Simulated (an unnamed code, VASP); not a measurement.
**One calculation of Ba2CaNO6, two programs**

```xyz
10
Lattice="0.0000 4.1637 4.1637 4.1637 0.0000 4.1637 4.1637 4.1637 0.0000" Properties=species:S:1:pos:R:3 pbc="T T T"
N     4.1637    4.1637    4.1637
O     2.2267    4.1637    4.1637
O     4.1637    2.2267    4.1637
O     6.1006    4.1637    4.1637
O     4.1637    6.1006    4.1637
O     4.1637    4.1637    2.2267
O     4.1637    4.1637    6.1006
Ba    2.0818    2.0818    2.0818
Ba    6.2455    6.2455    6.2455
Ca    0.0000    0.0000    0.0000
```

Alike in both runs: task single point; functional HSE06; k mesh 2 × 2 × 2; no spin polarisation.

```csv
,VASP,unnamed code
version,VASP 6.6.1,unnamed code
potentials or method,"VASP PAW PBE potentials, release 64 (N, O, Ba_sv, Ca_sv)",PAW plane waves
plane-wave cutoff (eV),520,420
occupations,"fermi-dirac, width 0.1 eV",fermi-dirac
valence electrons in the cell,71,71
```

VASP gave:

| Item | Value |
| --- | --- |
| pressure (GPa) | -8.6 |
| rms of the force components (eV/Å) | 0.878 |

Problem. Estimate the unnamed code's values.

Solution. Pressure (GPa): -9.5; rms of the force components (eV/Å): 0.866.

Atom by atom the forces differ by 0.012 eV/Å (rms over components). The unnamed code's warnings: stress exchange threshold loose, stress scf threshold loose.

The k mesh is coarse, so the values compare programs but aren't converged. Neither program's run includes spin-orbit coupling.
